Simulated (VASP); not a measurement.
# As in VASP: single point with PBEsol

Aim: the single point of As with PBEsol.

All numbers are computed with VASP 6.6.1; they aren't measurements. Logs are shortened: lines on timing, memory, paths and dates and some standing lists are left out, and cuts for length are marked.

### Step 1. The cell of the first run

The cell holds a sheet with vacuum, 2 atoms: a = 3.560 Å, b = 3.560 Å, c = 17.372 Å, α = 90.00°, β = 90.00°, γ = 120.00°.

### Step 2. Single point, PBEsol

Input file INCAR:

```
PREC     = Accurate       # precision mode
ENCUT    = 400            # plane-wave cutoff, eV
EDIFF    = 1E-6           # SCF threshold, eV
ISMEAR   = 0              # smearing method
SIGMA    = 0.03           # smearing width, eV
LREAL    = F              # projectors in reciprocal space
LASPH    = T              # aspherical terms in the spheres
NELM     = 120            # most SCF steps
ALGO     = Normal         # electronic algorithm
ISIF     = 2              # what is computed and relaxed
LWAVE    = F              # write WAVECAR
LCHARG   = F              # write CHGCAR
LDIPOL   = T            
IDIPOL   = 3            
DIPOL    = 0.5 0.5 0.500
GGA      = PS             # functional
NBANDS   = 12             # bands
GGA_COMPAT= F            
NELMDL   = -8
```

Input file KPOINTS:

```
regular mesh
0
Gamma
  12 12 1
```

Input file POSCAR:

```
As
1.0
    3.5595565951      0.0000000000      0.0000000000
   -1.7797782976      3.0826664376      0.0000000000
    0.0000000000      0.0000000000     17.3716714632
As
2
Direct
    0.3333333333      0.6666666667      0.4605198767
    0.6666666667      0.3333333333      0.5394801233
```

Potentials or basis: VASP PAW PBE potentials, release 64 (As).

Command:

```
> cat potpaw_PBE.64/As/POTCAR > POTCAR
> mpirun -np 1 vasp_std > vasp.out
```

OUTCAR:

```text
PREC = Accurate
   ENCUT = 400
   EDIFF = 1E-6
   ISMEAR = 0
   LREAL = F
   LASPH = T
   NELM = 120
   ISIF = 2
   GGA = PS
   NELMDL = -8

 ion  position               nearest neighbor table
   1  0.333  0.667  0.461-   2 2.47   2 2.47   2 2.47
   2  0.667  0.333  0.539-   1 2.47   1 2.47   1 2.47

  LATTYP: Found a hexagonal cell.
 ALAT       =     3.5595565951
 C/A-ratio  =     4.8802908450

  Lattice vectors:

 A1 = (   3.5595565951,   0.0000000000,   0.0000000000)
 A2 = (  -1.7797782976,   3.0826664376,   0.0000000000)
 A3 = (   0.0000000000,   0.0000000000,  17.3716714632)

Analysis of symmetry for initial positions (statically):
=====================================================================
 Subroutine PRICEL returns:
 Original cell was already a primitive cell.

 Routine SETGRP: Setting up the symmetry group for a
 hexagonal supercell.

 Subroutine GETGRP returns: Found 12 space group operations
 (whereof 12 operations were pure point group operations)
 out of a pool of 24 trial point group operations.

The static configuration has the point symmetry D_3d.

Analysis of symmetry for dynamics (positions and initial velocities):
=====================================================================
 Subroutine PRICEL returns:
 Original cell was already a primitive cell.

 Routine SETGRP: Setting up the symmetry group for a
 hexagonal supercell.

 Subroutine GETGRP returns: Found 12 space group operations
 (whereof 12 operations were pure point group operations)
 out of a pool of 24 trial point group operations.

The dynamic configuration has the point symmetry D_3d.

 Subroutine INISYM returns: Found 12 space group operations
 (whereof 12 operations are pure point group operations),
 and found     1 'primitive' translations

----------------------------------------------------------------------------------------

                                     Primitive cell

  volume of cell :     190.6181

  direct lattice vectors                    reciprocal lattice vectors
     3.559556595  0.000000000  0.000000000     0.280933867  0.162197244  0.000000000
    -1.779778298  3.082666438  0.000000000     0.000000000  0.324394488  0.000000000
     0.000000000  0.000000000 17.371671463     0.000000000  0.000000000  0.057564985

  length of vectors
     3.559556595  3.559556595 17.371671463     0.324394488  0.324394488  0.057564985

  position of ions in fractional coordinates (direct lattice)
     0.333333333  0.666666667  0.460519877
     0.666666667  0.333333333  0.539480123

  ion indices of the primitive-cell ions
   primitive index   ion index
                 1           1
                 2           2

----------------------------------------------------------------------------------------

 KPOINTS: regular mesh

Automatic generation of k-mesh.
 Grid dimensions read from file:
 generate k-points for:   12   12    1

 Generating k-lattice:

  Cartesian coordinates                     Fractional coordinates (reciprocal lattice)
     0.023411156  0.013516437  0.000000000     0.083333333  0.000000000  0.000000000
     0.000000000  0.027032874  0.000000000     0.000000000  0.083333333  0.000000000
     0.000000000  0.000000000  0.057564985     0.000000000  0.000000000  1.000000000

  Length of vectors
     0.027032874  0.027032874  0.057564985

  Shift w.r.t. Gamma in fractional coordinates (k-lattice)
     0.000000000  0.000000000  0.000000000

 Subroutine IBZKPT returns following result:
 ===========================================

 Found     19 irreducible k-points:

 Following reciprocal coordinates:
            Coordinates               Weight
  0.000000  0.000000  0.000000      1.000000
  0.083333  0.000000  0.000000      6.000000
  0.166667  0.000000  0.000000      6.000000
  0.250000  0.000000  0.000000      6.000000
  0.333333 -0.000000  0.000000      6.000000
  0.416667  0.000000  0.000000      6.000000
[... 11 lines left out ...]
  0.333333  0.250000  0.000000     12.000000
  0.333333  0.333333  0.000000      2.000000
   k-points           NKPTS =     19   k-points in BZ     NKDIM =     19   number of bands    NBANDS=     12
   number of dos      NEDOS =    301   number of ions     NIONS =      2
   total plane-waves  NPLWV =  69120
   dimension x,y,z NGX =    24 NGY =   24 NGZ =  120
   dimension x,y,z NGXF=    48 NGYF=   48 NGZF=  240
   ions per type =               2
   NGX,Y,Z   is equivalent  to a cutoff of  11.21, 11.21, 11.48 a.u.
   NGXF,Y,Z  is equivalent  to a cutoff of  22.42, 22.42, 22.97 a.u.
 SYSTEM =  unknown system
   PREC   = accura    normal or accurate (medium, high low for compatibility)
   ISTART =      0    job   : 0-new  1-cont  2-samecut
   ICHARG =      2    charge: 1-file 2-atom 10-const
   ISPIN  =      1    spin polarized calculation?
   LNONCOLLINEAR =      F non collinear calculations
   LSORBIT =      F    spin-orbit coupling
   LASPH  =      T    aspherical Exc in radial PAW
   ENCUT  =  400.0 eV  29.40 Ry    5.42 a.u.   5.80  5.80 28.33*2*pi/ulx,y,z
   NELM   =    120;   NELMIN=  2; NELMDL= -8     # of ELM steps
   EDIFF  = 0.1E-05   stopping-criterion for ELM
   LREAL  =      F    real-space projection
   EDIFFG = 0.1E-04   stopping-criterion for IOM
   NSW    =      0    number of steps for IOM
   IBRION =     -1    ionic relax: 0-MD 1-quasi-New 2-CG
   NFREE  =      0    steps in history (QN), initial steepest desc. (CG)
   ISIF   =      2    stress and relaxation
   ISYM   =      2    0-nonsym 1-usesym 2-fastsym
   POTIM  = 0.5000    time-step for ionic-motion
   TEBEG  =    0.0;   TEEND  =   0.0 temperature during run
   PSTRESS=    0.0 pullay stress
   NELECT =      10.0000    total number of electrons
   NUPDOWN=      -1.0000    fix difference up-down
   EMIN   =  10.00;   EMAX   =-10.00  energy-range for DOS
   EFERMI =   0.00;   METHOD = LEGACY
   ISMEAR =     0;   SIGMA  =   0.03  broadening in eV -4-tet -1-fermi 0-gaus
   EFERMI_NEDOS =   21; number of points for ismear=-14 and -15
   IALGO  =     38    algorithm
   IMIX   =      4    mixing-type and parameters
     AMIX     =   0.40;   BMIX     =  1.00
     AMIX_MAG =   1.60;   BMIX_MAG =  1.00
  volume/ion in A,a.u.               =      95.31       643.18
  Fermi-wavevector in a.u.,A,eV,Ry     =   0.612849  1.158117  5.110129  0.375584
  Thomas-Fermi vector in A             =   1.669286
   LORBIT       =      0    0 simple, 1 ext, 2 COOP (PROOUT), +10 PAW based schemes
   GGA     = PS    functional components
   LHFCALC =     F    Hartree Fock is set to
   AEXX    =    0.0000 exact exchange contribution
   IVDW    =     0    specifies the selected vdW correction
   LEPSILON=     F    determine dielectric tensor
   LRPA    =     F    only Hartree local field effects (RPA)
 non-spin polarized calculation
 Gauss-broadening in eV      SIGMA  =   0.03
  energy-cutoff  :      400.00
  volume of cell :      190.62
 maximum number of plane-waves:      3490
 NGX is ok and might be reduce to    24

 number of electron      10.0000000 magnetization

 dipolmoment           0.000000      0.000000     -0.000000 electrons x Angstroem

 Free energy of the ion-electron system (eV)
  ---------------------------------------------------
  ext. energy  EPLUGINS =         0.00000000
  ---------------------------------------------------
  free energy    TOTEN  =       -10.00775731 eV

  energy without entropy =      -10.00775731  energy(sigma->0) =      -10.00775731

 E-fermi :  -3.0835     XC(G=0):  -3.0176

 val. band max:       -3.2450765074   @ k =   0.0000   0.0000   0.0000
 cond. band min:      -1.6555144020   @ k =   0.3333  -0.0000   0.0000
 fundamental gap:      1.5895621054
 Fermi energy:        -3.0835048124

 k-point     1 :       0.0000    0.0000    0.0000
  band No.  band energies     occupation
      1     -17.0200      2.00000
      2     -10.3970      2.00000
      3      -3.7960      2.00000
      4      -3.2451      2.00000
      5      -3.2451      2.00000
      6      -1.1901      0.00000
      7       0.3532      0.00000
      8       0.3532      0.00000
      9       1.7762      0.00000
     10       1.9453      0.00000
     11       3.0397      0.00000
     12       3.7820      0.00000

 k-point     2 :       0.0833    0.0000    0.0000
  band No.  band energies     occupation
      1     -16.9240      2.00000
      2     -10.3768      2.00000
      3      -4.1849      2.00000
      4      -3.7460      2.00000
      5      -3.4650      2.00000
      6      -0.5621      0.00000
      7       0.2609      0.00000
      8       0.5845      0.00000
      9       1.9109      0.00000
     10       2.0563      0.00000
     11       3.1400      0.00000
     12       3.8949      0.00000

 k-point     3 :       0.1667    0.0000    0.0000
  band No.  band energies     occupation
      1     -16.6384      2.00000
      2     -10.3676      2.00000
      3      -5.5782      2.00000
      4      -3.9492      2.00000
      5      -3.6338      2.00000
      6      -0.9478      0.00000
      7       1.0240      0.00000
      8       1.0383      0.00000
      9       2.2354      0.00000
     10       2.4136      0.00000
     11       3.4104      0.00000
     12       4.1924      0.00000
[... 211 lines left out ...]
 k-point    18 :       0.3333    0.2500    0.0000
  band No.  band energies     occupation
      1     -13.9577      2.00000
      2     -12.6733      2.00000
      3      -7.6067      2.00000
      4      -5.7600      2.00000
      5      -4.7937      2.00000
      6      -1.0066      0.00000
      7       0.9683      0.00000
      8       1.5970      0.00000
      9       4.5260      0.00000
     10       5.2187      0.00000
     11       5.5670      0.00000
     12       5.9721      0.00000

 k-point    19 :       0.3333    0.3333    0.0000
  band No.  band energies     occupation
      1     -13.2978      2.00000
      2     -13.2978      2.00000
      3      -7.8575      2.00000
      4      -5.2513      2.00000
      5      -5.2513      2.00000
      6      -1.2697      0.00000
      7       1.4826      0.00000
      8       1.4826      0.00000
      9       4.9112      0.00000
     10       5.8196      0.00000
     11       5.8196      0.00000
     12       6.5164      0.00000

------------------------ aborting loop because EDIFF is reached ----------------------------------------

 vacuum level on the upper side and lower side of the slab       (xc-potential included)        -0.127        -0.127

  FORCE on cell =-STRESS in cart. coord.  units (eV):
  Direction    XX          YY          ZZ          XY          YZ          ZX
  --------------------------------------------------------------------------------------
  -------------------------------------------------------------------------------------
  Total        0.0085726      0.0085726      0.3997690     -0.0000000     -0.0000000      0.0000000
  in kB        0.0720545      0.0720545      3.3601268     -0.0000000     -0.0000000      0.0000000
  external PRESSURE =       1.1680786 kB  Pullay stress =       0.0000000 kB

 VOLUME and BASIS-vectors are now :
 -----------------------------------------------------------------------------
  energy-cutoff  :      400.00
  volume of cell :      190.62
      direct lattice vectors                 reciprocal lattice vectors
     3.559556595  0.000000000  0.000000000     0.280933867  0.162197244  0.000000000
    -1.779778298  3.082666438  0.000000000     0.000000000  0.324394488  0.000000000
     0.000000000  0.000000000 17.371671463     0.000000000  0.000000000  0.057564985

 POSITION                                       TOTAL-FORCE (eV/Angst)
 -----------------------------------------------------------------------------------
     -0.00000      2.05511      8.00000         0.000000     -0.000000     -0.297232
      1.77978      1.02756      9.37167        -0.000000      0.000000      0.297232
 -----------------------------------------------------------------------------------
    total drift:                                0.000000      0.000000     -0.000000

  FREE ENERGIE OF THE ION-ELECTRON SYSTEM (eV)
  ---------------------------------------------------
  free  energy   TOTEN  =       -10.0077573084 eV

  energy  without entropy=      -10.0077573084  energy(sigma->0) =      -10.00775731

 vacuum level on the upper side and lower side of the slab         2.142         2.142
```

Wall time 33 s (1 thread of Intel Xeon (Emerald Rapids), shared host); peak memory 0.24 GiB.

What came out:

| Property | Result |
| --- | --- |
| Free energy | -10.0078 eV |
| Largest force | 0.297 eV/Å |
| Band gap on the k mesh | 1.59 eV (least direct gap 2.06 eV) |

Forces on the atoms (eV/Å):
```
As   0.000  0.000 -0.297
As   0.000  0.000  0.297
```

Caveat: the PAW data sets were made with another functional, which shifts forces and pressure a little.
